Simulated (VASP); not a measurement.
# W14Se27 (a cell with a defect): relaxation of the atoms with PBE+D3(BJ)

W14Se27 (a cell with a defect):

```
W Se
1.0
     1.63952   -8.51920    0.00000
     6.55808    5.67946    0.00000
     0.00000    0.00000   12.79282
W Se
14 27
Direct
  0.88966 0.51268 0.24748
  0.48732 0.37698 0.24748
  0.04618 0.23932 0.25101
  0.76068 0.80686 0.25101
  0.33333 0.66667 0.25306
  0.62302 0.11034 0.24748
  0.19314 0.95382 0.25101
  0.66667 0.33333 0.75066
  0.23808 0.19027 0.75006
  0.80973 0.04780 0.75006
  0.52418 0.61879 0.75007
  0.09461 0.47582 0.75007
  0.38121 0.90539 0.75007
  0.95220 0.76192 0.75006
  0.24643 0.19387 0.38073
  0.80613 0.05256 0.38073
  0.52616 0.60986 0.38156
  0.08370 0.47384 0.38156
  0.39014 0.91630 0.38156
  0.94744 0.75357 0.38073
  0.90504 0.52420 0.88176
  0.47580 0.38084 0.88176
  0.04779 0.23806 0.88172
  0.76194 0.80974 0.88172
  0.33333 0.66667 0.88130
  0.61916 0.09496 0.88176
  0.19026 0.95221 0.88172
  0.66667 0.33333 0.10918
  0.24023 0.19305 0.11981
  0.80695 0.04718 0.11981
  0.52111 0.61533 0.12061
  0.09422 0.47889 0.12061
  0.38467 0.90578 0.12061
  0.95282 0.75977 0.11981
  0.90408 0.52347 0.61866
  0.47653 0.38061 0.61866
  0.04780 0.23815 0.61834
  0.76185 0.80964 0.61834
  0.33333 0.66667 0.61868
  0.61939 0.09592 0.61866
  0.19036 0.95220 0.61834
```

This cell differs from its parent crystal: atoms taken out.

```yaml
Program: VASP 6.6.1
Task: relaxation of the atoms
Functional: PBE
Dispersion: D3(BJ)
Potentials_or_basis: VASP PAW PBE potentials, release 64 (W_sv, Se)
Cutoff: 520 eV
k_mesh: 2 × 2 × 2
Occupations: gaussian, width 0.01 eV
Spin: no spin polarisation
Dipole_correction: no
Charge: 2
Further_INCAR_settings: LREAL = Auto; ALGO = Normal; EDIFF = 1e-07; IBRION = 2; EDIFFG = -0.025; NSW = 65; NELECT = 356.0
```

```yaml
Energy_gained_by_relaxing: 0.2 meV/atom
Ionic_steps: 6
Largest_force_after_relaxing: 0.019 eV/Å
Dispersion_energy_per_atom: -0.464 eV
```

Forces on the atoms (eV/Å):
```
W   -0.006  0.006  0.002
W   -0.002 -0.009  0.002
W   -0.009 -0.006  0.004
W    0.010 -0.005  0.004
W    0.000  0.000  0.011
W    0.008  0.003  0.002
W   -0.001  0.011  0.004
W    0.000  0.000 -0.002
W   -0.005  0.005 -0.001
W   -0.001 -0.007 -0.001
W    0.008  0.009 -0.001
W    0.004 -0.011 -0.001
W   -0.012  0.002 -0.001
W    0.007  0.002 -0.001
Se   0.005 -0.008  0.001
Se   0.005  0.008  0.001
Se  -0.001  0.000 -0.008
Se   0.001  0.000 -0.008
Se   0.000 -0.001 -0.008
Se  -0.009  0.000  0.001
Se   0.004 -0.005 -0.009
Se   0.002  0.006 -0.009
Se  -0.001  0.001 -0.003
Se   0.000 -0.001 -0.003
Se   0.000  0.000  0.012
Se  -0.006 -0.001 -0.009
Se   0.001  0.001 -0.003
Se   0.000  0.000 -0.019
Se  -0.002 -0.001  0.005
Se   0.002 -0.001  0.005
Se   0.005 -0.006  0.003
Se  -0.008 -0.002  0.003
Se   0.002  0.008  0.003
Se   0.000  0.002  0.005
Se   0.000 -0.004  0.009
Se   0.004  0.002  0.009
Se   0.000  0.001  0.000
Se  -0.001 -0.001  0.000
Se   0.000  0.000 -0.008
Se  -0.003  0.002  0.009
Se   0.001 -0.001  0.000
```

The path:
| step | energy change (eV) | largest force (eV/Å) | pressure (GPa) |
| --- | --- | --- | --- |
| 1 | 0.0000 | 0.1177 | -4.92 |
| 2 | -0.0074 | 0.0705 | -5.32 |
| 3 | -0.0074 | 0.0678 | -5.32 |
| 4 | -0.0080 | 0.0418 | -5.39 |
| 5 | -0.0081 | 0.0320 | -5.38 |
| 6 | -0.0083 | 0.0188 | -5.38 |

Final structure:
```yaml
crystal:
  lattice:
    - [1.63952, -8.51920, 0.00000]
    - [6.55808, 5.67946, 0.00000]
    - [0.00000, 0.00000, 12.79282]
  atoms:
    - { symbol: W, position: [0.88918, 0.51243, 0.24757] }
    - { symbol: W, position: [0.48757, 0.37675, 0.24757] }
    - { symbol: W, position: [0.04574, 0.23883, 0.25105] }
    - { symbol: W, position: [0.76117, 0.80692, 0.25105] }
    - { symbol: W, position: [0.33333, 0.66667, 0.25322] }
    - { symbol: W, position: [0.62325, 0.11082, 0.24757] }
    - { symbol: W, position: [0.19308, 0.95426, 0.25105] }
    - { symbol: W, position: [0.66667, 0.33333, 0.75065] }
    - { symbol: W, position: [0.23789, 0.19005, 0.75004] }
    - { symbol: W, position: [0.80995, 0.04785, 0.75004] }
    - { symbol: W, position: [0.52407, 0.61903, 0.75009] }
    - { symbol: W, position: [0.09496, 0.47593, 0.75009] }
    - { symbol: W, position: [0.38097, 0.90504, 0.75009] }
    - { symbol: W, position: [0.95215, 0.76211, 0.75004] }
    - { symbol: Se, position: [0.24669, 0.19383, 0.38117] }
    - { symbol: Se, position: [0.80617, 0.05286, 0.38117] }
    - { symbol: Se, position: [0.52598, 0.60984, 0.38193] }
    - { symbol: Se, position: [0.08387, 0.47402, 0.38193] }
    - { symbol: Se, position: [0.39016, 0.91613, 0.38193] }
    - { symbol: Se, position: [0.94714, 0.75331, 0.38117] }
    - { symbol: Se, position: [0.90519, 0.52426, 0.88211] }
    - { symbol: Se, position: [0.47574, 0.38093, 0.88211] }
    - { symbol: Se, position: [0.04776, 0.23810, 0.88215] }
    - { symbol: Se, position: [0.76190, 0.80967, 0.88215] }
    - { symbol: Se, position: [0.33333, 0.66667, 0.88187] }
    - { symbol: Se, position: [0.61907, 0.09481, 0.88211] }
    - { symbol: Se, position: [0.19033, 0.95224, 0.88215] }
    - { symbol: Se, position: [0.66667, 0.33333, 0.10860] }
    - { symbol: Se, position: [0.24029, 0.19302, 0.11937] }
    - { symbol: Se, position: [0.80698, 0.04727, 0.11937] }
    - { symbol: Se, position: [0.52123, 0.61554, 0.12031] }
    - { symbol: Se, position: [0.09431, 0.47877, 0.12031] }
    - { symbol: Se, position: [0.38446, 0.90569, 0.12031] }
    - { symbol: Se, position: [0.95273, 0.75971, 0.11937] }
    - { symbol: Se, position: [0.90424, 0.52349, 0.61833] }
    - { symbol: Se, position: [0.47651, 0.38075, 0.61833] }
    - { symbol: Se, position: [0.04778, 0.23820, 0.61782] }
    - { symbol: Se, position: [0.76180, 0.80958, 0.61782] }
    - { symbol: Se, position: [0.33333, 0.66667, 0.61815] }
    - { symbol: Se, position: [0.61925, 0.09576, 0.61833] }
    - { symbol: Se, position: [0.19042, 0.95222, 0.61782] }
```

Levels at points of the mesh, in eV from the Fermi level:
| k point | band 174 | band 175 | band 176 | band 177 | band 178 | band 179 | band 180 | band 181 |
| --- | --- | --- | --- | --- | --- | --- | --- | --- |
| (0.00, 0.00, 0.00) | -0.45 | -0.38 | -0.36 | -0.36 | -0.01 | 0.51 | 1.49 | 1.49 |
| (0.50, 0.00, 0.00) | -0.32 | -0.25 | -0.22 | -0.14 | 0.00 | 0.05 | 1.28 | 1.48 |
| (0.00, 0.00, 0.50) | -0.45 | -0.36 | -0.36 | -0.28 | 0.34 | 0.39 | 1.52 | 1.52 |
| (0.50, 0.00, 0.50) | -0.28 | -0.24 | -0.13 | -0.09 | -0.08 | -0.04 | 1.28 | 1.51 |

Run time: 17 min on 1 × NVIDIA H100 80GB with 1 thread of AMD EPYC 7R13 Processor (Zen 3), with other jobs on the host, peak memory 1.9 GiB.

Caveat: the k points lie up to 0.42 Å⁻¹ apart; the cell carries a net charge on a neutralising background, which shifts energy and pressure; the cell differs from its parent crystal (atoms taken out); the cell is charged against a uniform background, so pressure and absolute levels hang on convention; spin-orbit coupling is left out, which moves the levels of the heavy elements.
